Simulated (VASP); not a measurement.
Input of a VASP 6.6.1 run:

INCAR

```
PREC = Accurate
ENCUT = 600
EDIFF = 1E-7
ISMEAR = 0
SIGMA = 0.01
LREAL = F
LASPH = T
NELM = 120
ALGO = Normal
ISIF = 3
LWAVE = F
LCHARG = F
GGA = CA
IBRION = 2
NSW = 80
EDIFFG = -0.001
PSTRESS = -10.0
GGA_COMPAT = F
NELMIN = 4
```

Contents of KPOINTS:

```
Automatic mesh
0
Gamma
  10 10 10
```

File POSCAR:

```
GaN
1.0
    0.0000000000      2.2277008296      2.2277008296
    2.2277008296      0.0000000000      2.2277008296
    2.2277008296      2.2277008296      0.0000000000
Ga N
1 1
Direct
    0.0000000000      0.0000000000      0.0000000000
    0.7500000000      0.7500000000      0.7500000000
```

Potentials or basis: VASP PAW LDA potentials, release 64 (Ga_d, N).

Run with:

```console
$ cat potpaw_LDA.64/Ga_d/POTCAR potpaw_LDA.64/N/POTCAR > POTCAR
$ mpirun -np 1 vasp_std > vasp.out
```

Problem. What does it give for the band gap on the k mesh?

Solution. 1.91 eV.

Problem. Estimate the relaxed volume.

Solution. 11.17 Å³/atom.

Problem. Estimate the space group after relaxing (to 0.1 Å).

Solution. F-43m (No. 216).

Problem. Estimate the relaxed cell.

Solution. a = 3.161 Å, b = 3.161 Å, c = 3.161 Å, α = 60.00°, β = 60.00°, γ = 60.00°.

Final structure:
```yaml
crystal:
  lattice:
    - [0.00000, 2.23509, 2.23509]
    - [2.23509, 0.00000, 2.23509]
    - [2.23509, 2.23509, 0.00000]
  atoms:
    - { symbol: Ga, position: [0.00000, 0.00000, 0.00000] }
    - { symbol: N, position: [0.75000, 0.75000, 0.75000] }
```

Caveat: the cell is relaxed towards a set pressure, so the run minimises the enthalpy, not the energy.

Time and hardware: the LDA cell relaxation behind this (2 atoms in its input) took 79 s of wall time on one MPI rank of Intel Xeon 8481C. The host was shared, so the time is rough.
